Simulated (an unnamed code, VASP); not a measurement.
# SiO2: VASP beside the unnamed code

File INCAR:

```
  PREC = Accurate
  ENCUT = 520
  EDIFF = 1E-6
  ISMEAR = 0
  SIGMA = 0.05
  LREAL = False
  LASPH = True
  NELM = 60
  ALGO = Normal
  ISIF = 2
  LWAVE = False
  LCHARG = False
  NBANDS = 25
```

Contents of KPOINTS:

```
regular mesh
0
Gamma
  6 6 10
```

POSCAR

```
SiO2
1.0
    4.0645600111      0.0000000000      0.0000000000
    0.0000000000      4.0645600111      0.0000000000
    0.0000000000      0.0000000000      2.6032877029
Si O
2 4
Direct
    0.5000000000      0.5000000000      0.5000000000
    0.0000000000      0.0000000000      0.0000000000
    0.6944252994      0.6944252994      0.0000000000
    0.1944252994      0.8055747006      0.5000000000
    0.3055747006      0.3055747006      0.0000000000
    0.8055747006      0.1944252994      0.5000000000
```

Input for the unnamed code:

```yaml
crystal:
  lattice:
    - [4.0645600111, 0.0, 0.0]
    - [0.0, 4.0645600111, 0.0]
    - [0.0, 0.0, 2.6032877029]
  atoms:
    - { symbol: Si, position: [0.5, 0.5, 0.5] }
    - { symbol: Si, position: [0.0, 0.0, 0.0] }
    - { symbol: O, position: [0.6944252994, 0.6944252994, 0.0] }
    - { symbol: O, position: [0.1944252994, 0.8055747006, 0.5] }
    - { symbol: O, position: [0.3055747006, 0.3055747006, 0.0] }
    - { symbol: O, position: [0.8055747006, 0.1944252994, 0.5] }
basis:
  ecutwfc: 520.0
kpoints:
  mp_grid: { grid: [6, 6, 10] }
hamiltonian:
  xc: lda
  pseudopotentials: { kind: paw, paw: { folder: soft_1 } }
scf:
  occupations: { method: gaussian, width: 0.05 }
output:
  forces: true
  stress: true
  eigenvalues: true
```

Alike in both runs: task single point; functional LDA; k mesh 6 × 6 × 10; occupations gaussian, width 0.05 eV; no spin polarisation.

|  | VASP | unnamed code |
| --- | --- | --- |
| version | VASP 6.6.1 | unnamed code |
| potentials or method | VASP PAW LDA potentials, release 64 (Si, O), cutoff 520 eV | scalar-relativistic, plane waves, PAW |
| valence electrons in the cell | 32 | 32 |

|  | VASP | unnamed code | unnamed code less VASP |
| --- | --- | --- | --- |
| gap on the k mesh at the Fermi level (eV) | 6.65 | 6.70 | +0.048 |
| least direct gap on the mesh (eV) | 6.65 | 6.70 | +0.048 |
| pressure (GPa) | 26.9 | 25.6 | -1.32 |
| traceless stress, the component that is largest in VASP (GPa) | 4.07 | 3.30 | -0.771 |
| rms of the force components (eV/Å) | 0.239 | 0.220 | -0.0184 |

LDA's correlation is that of Perdew and Zunger in VASP and of Perdew and Wang (1992) in the unnamed code. Atom by atom the forces differ by 0.018 eV/Å (rms over components).

Time and hardware:

|  | VASP | unnamed code |
| --- | --- | --- |
| wall time | not given | 4.5 s |
| run on | 1 core | 2 threads |
| processor | Intel Xeon 6975P-C | Arm Neoverse N1 |
| launch command | `mpirun -np 1 vasp_std > vasp.out` | `dft run input.yaml --threads 2 --pin off --max-ram 4096MiB --backend cpu --events-out ev --progress --plain --runs-dir out` |

Each run was timed once on a host shared with other jobs, which can slow it. A run may also have computed things that aren't shown. The unnamed code was a development build.
